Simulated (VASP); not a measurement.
Input of a VASP 6.6.1 run:

File INCAR:

```
PREC = Accurate ; ENCUT = 600
EDIFF = 1E-6 ; ISMEAR = 0
SIGMA = 0.1 ; LREAL = False
LASPH = True ; NELM = 120
ALGO = Normal ; ISIF = 2
LWAVE = False ; LCHARG = True
GGA = PE ; LELF = True
LVHAR = True ; NBANDS = 56
GGA_COMPAT = False
```

The input KPOINTS:

```
Automatic mesh
0
Gamma
  3 3 2
```

The input POSCAR:

```
BeZn2S2O
1.0
    5.7978567800      0.0000000000      0.0000000000
   -2.8989283900      5.0210912600      0.0000000000
    0.0000000000      0.0000000000      7.8217234800
Be Zn S O
2 4 4 2
Direct
    0.0000000000      0.0000000000      0.6015868300
    0.0000000000      0.0000000000      0.3984131700
    0.3333333300      0.6666666700      0.6789056600
    0.6666666700      0.3333333300      0.6789056600
    0.6666666700      0.3333333300      0.3210943400
    0.3333333300      0.6666666700      0.3210943400
    0.5000000000      0.0000000000      0.5000000000
    0.0000000000      0.5000000000      0.5000000000
    0.5000000000      0.5000000000      0.5000000000
    0.0000000000      0.0000000000      0.0000000000
    0.0000000000      0.0000000000      0.2316201000
    0.0000000000      0.0000000000      0.7683799000
```

Potentials or basis: VASP PAW PBE potentials, release 64 (Be, Zn, S, O).

The run is started by

```console
$ cat potpaw_PBE.64/Be/POTCAR potpaw_PBE.64/Zn/POTCAR potpaw_PBE.64/S/POTCAR potpaw_PBE.64/O/POTCAR > POTCAR
$ mpirun -np 1 vasp_std > vasp.out
```

Task: What does it give for the pressure?

Result: 21.1 GPa.

Task: Predict the band gap on the k mesh.

Result: Zero (bands 44 and 45 overlap by 0.29 eV).

Task: Estimate the largest force.

Result: 4.179 eV/Å.

Forces on the atoms (eV/Å):
```
Be   0.000  0.000  2.352
Be   0.000  0.000 -2.352
Zn   0.000  0.000  3.337
Zn   0.000  0.000  3.337
Zn   0.000  0.000 -3.337
Zn   0.000  0.000 -3.337
S    0.000  0.000  0.000
S    0.000  0.000  0.000
S    0.000  0.000  0.000
S    0.000  0.000  0.000
O    0.000  0.000 -4.179
O    0.000  0.000  4.179
```

Caveat: the k points lie up to 0.42 Å⁻¹ apart; semilocal functionals underestimate gaps, and a narrow one can read as zero; forces of over 1 eV/Å act on the atoms, so gaps and moduli don't describe the material at rest.

The PBE single point behind this (12 atoms in its input) needed 3.6 min (wall time) on one MPI rank of Intel Xeon 8481C. The host was shared, so the time is rough.
